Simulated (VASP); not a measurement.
Input of a VASP 6.6.1 run:

File INCAR:

```
PREC = Accurate
ENCUT = 400
EDIFF = 1E-6
ISMEAR = 0
SIGMA = 0.05
LREAL = False
LASPH = True
NELM = 120
ALGO = Normal
ISIF = 2
LWAVE = False
LCHARG = False
LDIPOL = True
IDIPOL = 3
DIPOL = 0.5 0.5 0.415
GGA = PE
IVDW = 12
NBANDS = 26
GGA_COMPAT = False
NELMDL = -8
```

Contents of KPOINTS:

```
Automatic mesh
0
Gamma
  6 6 1
```

File POSCAR:

```
GaSb
1.0
    4.3491655207      0.0000000000      0.0000000000
   -2.1745827604      3.7664878262      0.0000000000
    0.0000000000      0.0000000000     18.9102906451
Ga Sb
2 2
Direct
    0.3333333333      0.6666666667      0.2752546442
    1.5555555556     -0.5555555556      0.5928142965
    0.6666666667      0.3333333333      0.2379656709
    1.2222222222     -0.2222222222      0.5555253232
```

Potentials or basis: VASP PAW PBE potentials, release 64 (Ga_d, Sb).

The run is started by

```sh
$ cat potpaw_PBE.64/Ga_d/POTCAR potpaw_PBE.64/Sb/POTCAR > POTCAR
$ mpirun -np 1 vasp_std > vasp.out
```

Question: What does it give for the dispersion energy per atom?

Answer: -0.160 eV.

Question: Estimate the largest force.

Answer: 0.066 eV/Å.

Question: Predict the band gap on the k mesh.

Answer: 0.39 eV.

Forces on the atoms (eV/Å):
```
Ga  -0.001  0.000  0.058
Ga  -0.001  0.001  0.006
Sb   0.001  0.000  0.002
Sb   0.002 -0.001 -0.066
```

Caveat: the cell differs from its parent crystal (layers slid over each other); semilocal functionals underestimate gaps, and a narrow one can read as zero; spin-orbit coupling is left out, which moves the levels of the heavy elements.

The PBE+D3(BJ) single point behind this (4 atoms in its input) took 2.1 min of wall time on one MPI rank of Intel Xeon (Emerald Rapids). The host was shared, so the time is rough.
